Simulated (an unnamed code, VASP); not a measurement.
**Two plane-wave programs on TaSi4W**

```
Ta Si W
1.0
     4.95402    0.00000    0.00000
    -2.47701    4.29031    0.00000
     0.00000    0.00000    4.31029
Ta Si W
1 4 1
Direct
  0.00000 0.00000 0.00000
  0.33333 0.66667 0.00000
  0.49628 0.50372 0.50000
  0.49628 0.99256 0.50000
  0.00744 0.50372 0.50000
  0.66667 0.33333 0.00000
```

Change from the starting cell: species swapped into the CePdPt4 type (P-6m2, No. 187).

Alike in both runs: functional PBE; k mesh 4 × 4 × 4; occupations gaussian, width 0.2 eV; no spin polarisation.

The unnamed code relaxed the structure, and its values are those at the end. VASP's run is a single point on that final structure, the one shown.

|  | VASP | unnamed code |
| --- | --- | --- |
| version | VASP 6.6.1 | unnamed code |
| potentials or method | VASP PAW PBE potentials, release 64 (Ta_pv, Si, W_sv) | scalar-relativistic, plane waves, PAW |
| plane-wave cutoff (eV) | 500 | 420 |
| valence electrons in the cell | 41 | 43 |

VASP gave:

| Item | Value |
| --- | --- |
| gap on the k mesh at the Fermi level (eV) | none |
| pressure (GPa) | 0.2 |
| rms of the force components (eV/Å) | 0.024 |

Task: Which values does the unnamed code return?

Result: gap on the k mesh at the Fermi level (eV): none; pressure (GPa): 0.2; rms of the force components (eV/Å): 0.030.

A gap of «none» marks a metal or a gap that the smearing closes. VASP's potentials hold 41 valence electrons a cell and the unnamed code's 43, so a difference there can come from the potentials and not from the codes.

The k mesh is coarse, so the values compare programs but aren't converged. Spin-orbit coupling is off throughout.

Time and hardware:

- unnamed code: 21 s of wall time on 1 thread of an Intel Xeon at 2.7 GHz, started by `dft run input.yaml --threads 1 --pin off --max-ram 2560MiB --backend cpu --events-out ev --progress --plain --runs-dir out`.

Each run was timed once on a shared host, so it is rough. The unnamed code's time covers its whole relaxation, of 5 steps. The unnamed code was a development build. These times show the scale of the cost.
